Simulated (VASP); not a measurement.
# WSe2 in VASP: notebook

The runs below take WSe2 through single point, with PBE+D3(BJ).

Everything below comes from runs of VASP 6.6.1. Logs are shortened: lines on timing, memory, paths and dates and some standing lists are left out, and cuts for length are marked.

## Step 1: The cell of the first run

The cell holds a slab with vacuum, 3 atoms: a = 3.308 Å, b = 3.308 Å, c = 32.000 Å, α = 90.00°, β = 90.00°, γ = 120.00°.

## Step 2: Single point, PBE+D3(BJ) (biaxial strain +0.020, then relaxed in part)

The input, INCAR:

```
PREC     = Accurate       # precision mode
ENCUT    = 400            # plane-wave cutoff, eV
EDIFF    = 1E-6           # SCF threshold, eV
ISMEAR   = 0              # smearing method
SIGMA    = 0.1            # smearing width, eV
LREAL    = False          # projectors in reciprocal space
LASPH    = True           # aspherical terms in the spheres
NELM     = 120            # most SCF steps
ALGO     = Normal         # electronic algorithm
ISIF     = 2              # what is computed and relaxed
LWAVE    = False          # write WAVECAR
LCHARG   = False          # write CHGCAR
LDIPOL   = True         
IDIPOL   = 3            
DIPOL    = 0.5 0.5 0.500
GGA      = PE             # functional
IVDW     = 12             # dispersion correction
NBANDS   = 20             # bands
GGA_COMPAT= False        
NELMDL   = -8
```

The input, KPOINTS:

```
Automatic mesh
0
Gamma
  12 12 1
```

The input, POSCAR:

```
WSe2
1.0
    3.3077971631      0.0000000000      0.0000000000
   -1.6538985815      2.8646363738      0.0000000000
    0.0000000000      0.0000000000     32.0000000000
W Se
1 2
Direct
    0.0000000000      0.0000000000      0.5000000000
    0.3333333333      0.6666666667      0.5533393112
    0.6666666667      0.3333333333      0.4466606888
```

Potentials or basis: VASP PAW PBE potentials, release 64 (W_sv, Se).

Command:

```
> cat potpaw_PBE.64/W_sv/POTCAR potpaw_PBE.64/Se/POTCAR > POTCAR
> mpirun -np 1 vasp_std > vasp.out
```

OUTCAR:

```text
PREC = Accurate
   ENCUT = 400
   EDIFF = 1E-6
   ISMEAR = 0
   LREAL = False
   LASPH = True
   NELM = 120
   ISIF = 2
   GGA = PE
   IVDW = 12
   NELMDL = -8
 IVDW          = 12

 ion  position               nearest neighbor table
   1  0.000  0.000  0.500-   2 2.56   3 2.56   2 2.56   3 2.56   3 2.56   2 2.56
   2  0.333  0.667  0.553-   1 2.56   1 2.56   1 2.56
   3  0.667  0.333  0.447-   1 2.56   1 2.56   1 2.56

  LATTYP: Found a hexagonal cell.
 ALAT       =     3.3077971631
 C/A-ratio  =     9.6741119307

  Lattice vectors:

 A1 = (   3.3077971631,   0.0000000000,   0.0000000000)
 A2 = (  -1.6538985815,   2.8646363738,   0.0000000000)
 A3 = (   0.0000000000,   0.0000000000,  32.0000000000)

Analysis of symmetry for initial positions (statically):
=====================================================================
 Subroutine PRICEL returns:
 Original cell was already a primitive cell.

 Routine SETGRP: Setting up the symmetry group for a
 hexagonal supercell.

 Subroutine GETGRP returns: Found 12 space group operations
 (whereof 12 operations were pure point group operations)
 out of a pool of 24 trial point group operations.

The static configuration has the point symmetry D_3d.

Analysis of symmetry for dynamics (positions and initial velocities):
=====================================================================
 Subroutine PRICEL returns:
 Original cell was already a primitive cell.

 Routine SETGRP: Setting up the symmetry group for a
 hexagonal supercell.

 Subroutine GETGRP returns: Found 12 space group operations
 (whereof 12 operations were pure point group operations)
 out of a pool of 24 trial point group operations.

The dynamic configuration has the point symmetry D_3d.

 Subroutine INISYM returns: Found 12 space group operations
 (whereof 12 operations are pure point group operations),
 and found     1 'primitive' translations

----------------------------------------------------------------------------------------

                                     Primitive cell

  volume of cell :     303.2204

  direct lattice vectors                    reciprocal lattice vectors
     3.307797163  0.000000000  0.000000000     0.302315998  0.174542223  0.000000000
    -1.653898582  2.864636374  0.000000000     0.000000000  0.349084445  0.000000000
     0.000000000  0.000000000 32.000000000     0.000000000  0.000000000  0.031250000

  length of vectors
     3.307797163  3.307797163 32.000000000     0.349084445  0.349084445  0.031250000

  position of ions in fractional coordinates (direct lattice)
     0.000000000  0.000000000  0.500000000
     0.333333333  0.666666667  0.553339311
     0.666666667  0.333333333  0.446660689

  ion indices of the primitive-cell ions
   primitive index   ion index
                 1           1
                 2           2
                 3           3

----------------------------------------------------------------------------------------

 KPOINTS: Automatic mesh

Automatic generation of k-mesh.
 Grid dimensions read from file:
 generate k-points for:   12   12    1

 Generating k-lattice:

  Cartesian coordinates                     Fractional coordinates (reciprocal lattice)
     0.025193000  0.014545185  0.000000000     0.083333333  0.000000000  0.000000000
     0.000000000  0.029090370  0.000000000     0.000000000  0.083333333  0.000000000
     0.000000000  0.000000000  0.031250000     0.000000000  0.000000000  1.000000000

  Length of vectors
     0.029090370  0.029090370  0.031250000

  Shift w.r.t. Gamma in fractional coordinates (k-lattice)
     0.000000000  0.000000000  0.000000000

 Subroutine IBZKPT returns following result:
 ===========================================

 Found     19 irreducible k-points:

 Following reciprocal coordinates:
            Coordinates               Weight
  0.000000  0.000000  0.000000      1.000000
  0.083333  0.000000  0.000000      6.000000
  0.166667  0.000000  0.000000      6.000000
  0.250000  0.000000  0.000000      6.000000
  0.333333  0.000000  0.000000      6.000000
  0.416667  0.000000  0.000000      6.000000
[... 11 lines left out ...]
  0.333333  0.250000  0.000000     12.000000
  0.333333  0.333333  0.000000      2.000000
   k-points           NKPTS =     19   k-points in BZ     NKDIM =     19   number of bands    NBANDS=     20
   number of dos      NEDOS =    301   number of ions     NIONS =      3
   total plane-waves  NPLWV = 120960
   dimension x,y,z NGX =    24 NGY =   24 NGZ =  210
   dimension x,y,z NGXF=    48 NGYF=   48 NGZF=  420
   ions per type =               1   2
   NGX,Y,Z   is equivalent  to a cutoff of  12.06, 12.06, 10.91 a.u.
   NGXF,Y,Z  is equivalent  to a cutoff of  24.12, 24.12, 21.82 a.u.
 SYSTEM =  unknown system
   PREC   = accura    normal or accurate (medium, high low for compatibility)
   ISTART =      0    job   : 0-new  1-cont  2-samecut
   ICHARG =      2    charge: 1-file 2-atom 10-const
   ISPIN  =      1    spin polarized calculation?
   LNONCOLLINEAR =      F non collinear calculations
   LSORBIT =      F    spin-orbit coupling
   LASPH  =      T    aspherical Exc in radial PAW
   ENCUT  =  400.0 eV  29.40 Ry    5.42 a.u.   5.39  5.39 52.18*2*pi/ulx,y,z
   NELM   =    120;   NELMIN=  2; NELMDL= -8     # of ELM steps
   EDIFF  = 0.1E-05   stopping-criterion for ELM
   LREAL  =      F    real-space projection
   EDIFFG = 0.1E-04   stopping-criterion for IOM
   NSW    =      0    number of steps for IOM
   IBRION =     -1    ionic relax: 0-MD 1-quasi-New 2-CG
   NFREE  =      0    steps in history (QN), initial steepest desc. (CG)
   ISIF   =      2    stress and relaxation
   ISYM   =      2    0-nonsym 1-usesym 2-fastsym
   POTIM  = 0.5000    time-step for ionic-motion
   TEBEG  =    0.0;   TEEND  =   0.0 temperature during run
   PSTRESS=    0.0 pullay stress
   NELECT =      26.0000    total number of electrons
   NUPDOWN=      -1.0000    fix difference up-down
   EMIN   =  10.00;   EMAX   =-10.00  energy-range for DOS
   EFERMI =   0.00;   METHOD = LEGACY
   ISMEAR =     0;   SIGMA  =   0.10  broadening in eV -4-tet -1-fermi 0-gaus
   EFERMI_NEDOS =   21; number of points for ismear=-14 and -15
   IALGO  =     38    algorithm
   IMIX   =      4    mixing-type and parameters
     AMIX     =   0.40;   BMIX     =  1.00
     AMIX_MAG =   1.60;   BMIX_MAG =  1.00
  volume/ion in A,a.u.               =     101.07       682.08
  Fermi-wavevector in a.u.,A,eV,Ry     =   0.721905  1.364202  7.090626  0.521146
  Thomas-Fermi vector in A             =   1.811731
   LORBIT       =      0    0 simple, 1 ext, 2 COOP (PROOUT), +10 PAW based schemes
   GGA     = PE    functional components
   LHFCALC =     F    Hartree Fock is set to
   AEXX    =    0.0000 exact exchange contribution
   IVDW    =    12    specifies the selected vdW correction
   LEPSILON=     F    determine dielectric tensor
   LRPA    =     F    only Hartree local field effects (RPA)
 non-spin polarized calculation
 Gauss-broadening in eV      SIGMA  =   0.10
  energy-cutoff  :      400.00
  volume of cell :      303.22
 maximum number of plane-waves:      5637
 NGX is ok and might be reduce to    24
   NGX = 11   NGY = 11   NGZ =105

 number of electron      25.9999998 magnetization

 dipolmoment           0.000000      0.000000     -0.000000 electrons x Angstroem

 Free energy of the ion-electron system (eV)
  ---------------------------------------------------
  ext. energy  EPLUGINS =         0.00000000
  ---------------------------------------------------
  free energy    TOTEN  =       -20.84485015 eV

  energy without entropy =      -20.83647195  energy(sigma->0) =      -20.84066105

 E-fermi :  -2.0938     XC(G=0):  -2.5478

 val. band max:       -2.2447961550   @ k =   0.3333   0.2500   0.0000
 cond. band min:      -2.0892293147   @ k =   0.2500   0.2500   0.0000
 fundamental gap:      0.1555668402
 Fermi energy:        -2.0937674698

 k-point     1 :       0.0000    0.0000    0.0000
  band No.  band energies     occupation
      1     -77.0020      2.00000
      2     -41.1565      2.00000
      3     -41.1565      2.00000
      4     -41.1430      2.00000
      5     -17.5364      2.00000
      6     -16.4458      2.00000
[... 12 lines left out ...]
     19       1.7950      0.00000
     20       2.2462      0.00000

 k-point     2 :       0.0833    0.0000    0.0000
  band No.  band energies     occupation
      1     -77.0014      2.00000
      2     -41.1711      2.00000
      3     -41.1600      2.00000
      4     -41.1402      2.00000
      5     -17.4303      2.00000
      6     -16.3988      2.00000
[... 12 lines left out ...]
     19       1.9586      0.00000
     20       2.3828      0.00000

 k-point     3 :       0.1667    0.0000    0.0000
  band No.  band energies     occupation
      1     -76.9997      2.00000
      2     -41.2107      2.00000
      3     -41.1694      2.00000
      4     -41.1327      2.00000
      5     -17.1256      2.00000
      6     -16.2644      2.00000
[... 12 lines left out ...]
     19       2.3817      0.00000
     20       2.7739      0.00000

 k-point     4 :       0.2500    0.0000    0.0000
  band No.  band energies     occupation
      1     -76.9973      2.00000
      2     -41.2644      2.00000
      3     -41.1822      2.00000
      4     -41.1225      2.00000
      5     -16.6692      2.00000
      6     -16.0602      2.00000
[... 314 lines left out ...]
 k-point    18 :       0.3333    0.2500    0.0000
  band No.  band energies     occupation
      1     -76.9918      2.00000
      2     -41.3319      2.00000
      3     -41.2709      2.00000
      4     -41.0983      2.00000
      5     -15.4489      2.00000
      6     -15.2924      2.00000
[... 12 lines left out ...]
     19       4.3556      0.00000
     20       5.1003      0.00000

 k-point    19 :       0.3333    0.3333    0.0000
  band No.  band energies     occupation
      1     -76.9914      2.00000
      2     -41.3059      2.00000
      3     -41.3059      2.00000
      4     -41.0969      2.00000
      5     -15.3059      2.00000
      6     -15.3059      2.00000
[... 12 lines left out ...]
     19       5.2800      0.00000
     20       5.2800      0.00000

------------------------ aborting loop because EDIFF is reached ----------------------------------------

 vacuum level on the upper side and lower side of the slab       (xc-potential included)        -0.006        -0.006

 Edisp (eV)   -0.99484

 E8    (eV) :    -0.4731

  FORCE on cell =-STRESS in cart. coord.  units (eV):
  Direction    XX          YY          ZZ          XY          YZ          ZX
  --------------------------------------------------------------------------------------
  -------------------------------------------------------------------------------------
  Total      -0.99698    -0.99698     0.10535    -0.00000    -0.00000     0.00000
  in kB      -5.26792    -5.26792     0.55666    -0.00000    -0.00000     0.00000
  external pressure =       -3.33 kB  Pullay stress =        0.00 kB

 VOLUME and BASIS-vectors are now :
 -----------------------------------------------------------------------------
  energy-cutoff  :      400.00
  volume of cell :      303.22
      direct lattice vectors                 reciprocal lattice vectors
     3.307797163  0.000000000  0.000000000     0.302315998  0.174542223  0.000000000
    -1.653898582  2.864636374  0.000000000     0.000000000  0.349084445  0.000000000
     0.000000000  0.000000000 32.000000000     0.000000000  0.000000000  0.031250000

 POSITION                                       TOTAL-FORCE (eV/Angst)
 -----------------------------------------------------------------------------------
      0.00000      0.00000     16.00000        -0.000000      0.000000      0.000000
     -0.00000      1.90976     17.70686         0.000000      0.000000      0.038545
      1.65390      0.95488     14.29314         0.000000     -0.000000     -0.038545
 -----------------------------------------------------------------------------------
    total drift:                                0.000000      0.000000      0.000000

  FREE ENERGIE OF THE ION-ELECTRON SYSTEM (eV)
  ---------------------------------------------------
  free  energy   TOTEN  =       -21.8396892991 eV

  energy  without entropy=      -21.8313111020  energy(sigma->0) =      -21.83550020

 vacuum level on the upper side and lower side of the slab         2.225         2.225
```

It took 92 s on 1 thread of Intel Xeon (Emerald Rapids), shared host; peak memory 0.37 GiB.

What came out:

- Free energy: -21.8397 eV
- Largest force: 0.039 eV/Å
- Band gap on the k mesh: zero (bands 13 and 14 overlap by 0.42 eV)
- Dispersion energy per atom: -0.332 eV

Forces on the atoms (eV/Å):
```
W    0.000  0.000  0.000
Se   0.000  0.000  0.039
Se   0.000  0.000 -0.039
```

Caveat: the cell differs from its parent crystal (biaxial strain +0.020, then relaxed in part); spin-orbit coupling is left out, which moves the levels of the heavy elements.

## Step 3: Single point, PBE+D3(BJ) (biaxial strain -0.020, then relaxed in part)

The input, INCAR:

```
SYSTEM = WSe2
PREC     = Accurate       ! precision mode
ENCUT    = 400            ! plane-wave cutoff, eV
EDIFF    = 1E-6           ! SCF threshold, eV
ISMEAR   = 0              ! smearing method
SIGMA    = 0.1            ! smearing width, eV
LREAL    = .False.        ! projectors in reciprocal space
LASPH    = .True.         ! aspherical terms in the spheres
NELM     = 120            ! most SCF steps
ALGO     = Normal         ! electronic algorithm
ISIF     = 2              ! what is computed and relaxed
LWAVE    = .False.        ! write WAVECAR
LCHARG   = .False.        ! write CHGCAR
LDIPOL   = .True.       
IDIPOL   = 3            
DIPOL    = 0.5 0.5 0.500
GGA      = PE             ! functional
IVDW     = 12             ! dispersion correction
NBANDS   = 20             ! bands
GGA_COMPAT= .False.      
NELMDL   = -8
```

The input, KPOINTS:

```
Automatic mesh
0
Gamma
  12 12 1
  0 0 0
```

The input, POSCAR:

```
WSe2
1.0
    3.1780796273      0.0000000000      0.0000000000
   -1.5890398136      2.7522976925      0.0000000000
    0.0000000000      0.0000000000     32.0000000000
W Se
1 2
Direct
    0.0000000000      0.0000000000      0.5000000000
    0.3333333333      0.6666666667      0.5552883957
    0.6666666667      0.3333333333      0.4447116043
```

Potentials or basis: VASP PAW PBE potentials, release 64 (W_sv, Se).

Command:

```
> cat potpaw_PBE.64/W_sv/POTCAR potpaw_PBE.64/Se/POTCAR > POTCAR
> mpirun -np 1 vasp_std > vasp.out
```

Run time: 3.1 min. Hardware: 1 thread of Intel Xeon (Emerald Rapids), shared host; peak memory 0.36 GiB.

The run converged. Its results:

```yaml
Free_energy: -21.8309 eV
Largest_force: 0.053 eV/Å
Band_gap_on_the_k_mesh: zero (bands 13 and 14 overlap by 0.28 eV)
Dispersion_energy_per_atom: -0.355 eV
```

Forces in eV/Å, atoms in the order of the input:
```
W    0.000  0.000  0.000
Se   0.000  0.000  0.053
Se   0.000  0.000 -0.053
```

Levels at points of the mesh, in eV from the Fermi level:
```tsv
k point	band 9	band 10	band 11	band 12	band 13	band 14	band 15	band 16	band 17	band 18
(0.00, 0.00, 0.00)	-2.95	-2.95	-1.69	-0.42	-0.42	0.79	0.79	3.62	3.69	3.69
(0.50, 0.00, 0.00)	-5.05	-3.42	-3.05	-2.54	-1.09	1.97	2.09	3.65	3.99	4.15
```

Caveat: the cell differs from its parent crystal (biaxial strain -0.020, then relaxed in part); spin-orbit coupling is left out, which moves the levels of the heavy elements.

The gap in the log of VASP goes by the Fermi energy; the results here count the filled bands.